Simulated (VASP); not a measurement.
Input of a VASP 6.6.1 run:

File INCAR:

```
SYSTEM = SiHgRh
PREC = Accurate
ENCUT = 520
EDIFF = 1E-6
ISMEAR = 0
SIGMA = 0.1
LREAL = .FALSE.
LASPH = .TRUE.
NELM = 80
ALGO = Fast
ISIF = 2
LWAVE = .FALSE.
LCHARG = .TRUE.
GGA = PE
LELF = .TRUE.
LVHAR = .TRUE.
NBANDS = 40
```

The input KPOINTS:

```
Automatic mesh
0
G
  4 4 4
  0 0 0
```

POSCAR

```
SiHgRh
1.0
    3.3528069246      0.0000000000      0.0000000000
    0.0000000000      3.3528069246      0.0000000000
    0.0000000000      0.0000000000      9.5370906861
Si Hg Rh
2 2 2
Direct
    0.0000000000      0.5000000000      0.1581747464
    0.5000000000      0.0000000000      0.8418252536
    0.0000000000      0.5000000000      0.6048499463
    0.5000000000      0.0000000000      0.3951500537
    0.0000000000      0.5000000000     -0.1000371765
    0.5000000000      0.0000000000      1.1000371765
```

Potentials or basis: VASP PAW PBE potentials, release 64 (Si, Hg, Rh_pv).

Run with:

```bash
$ cat potpaw_PBE.64/Si/POTCAR potpaw_PBE.64/Hg/POTCAR potpaw_PBE.64/Rh_pv/POTCAR > POTCAR
$ mpirun -np 1 vasp_std > vasp.out
```

(1) What does it give for the pressure?

(2) Estimate the largest force.

## Answers

(1) 0.3 GPa.

(2) 0.016 eV/Å.

Caveat: the k points lie up to 0.47 Å⁻¹ apart, too coarse for converged energies and pressures of a metal.

Run time: the PBE single point behind this (6 atoms in its input) took 38 s of wall time on one MPI rank of Intel Xeon 6975P-C (Granite Rapids). The host was shared with other jobs.
